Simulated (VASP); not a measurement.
Input of a VASP 6.6.1 run:

File INCAR:

```
SYSTEM = Lu
ALGO = Normal
EDIFF = 1E-8
ENCUT = 520
GGA = PE
ISIF = 2
ISMEAR = -1
LASPH = .True.
LCHARG = .False.
LEFG = .True.
LREAL = .False.
LWAVE = .False.
NBANDS = 32
NELM = 80
PREC = Accurate
SIGMA = 0.03
```

The input KPOINTS:

```
k-points
0
Gamma
  11 11 11
  0 0 0
```

POSCAR

```
Lu
1.0
    0.0000000000      3.6932851132      3.6932851132
    3.6932851132      0.0000000000      3.6932851132
    3.6932851132      3.6932851132      0.0000000000
Lu
2
Direct
    0.0000000000      0.0000000000      0.0000000000
    0.2500000000      0.2500000000      0.2500000000
```

Potentials or basis: VASP PAW PBE potentials, release 64 (Lu).

The run is started by

```sh
$ cat potpaw_PBE.64/Lu/POTCAR > POTCAR
$ mpirun -np 1 vasp_std > vasp.out
```

Question: Estimate the pressure.

Answer: 0.0 GPa.

Question: Estimate the band gap on the k mesh.

Answer: Zero (bands 25 and 26 overlap by 1.06 eV).

Caveat: spin-orbit coupling is left out, which moves the levels of the heavy elements.

Cost: the VASP run behind this (2 atoms in its input) took 3.7 min of wall time on one MPI rank of Intel Xeon Platinum 8259CL (Skylake/Cascade Lake). The host was shared, so the time is rough.
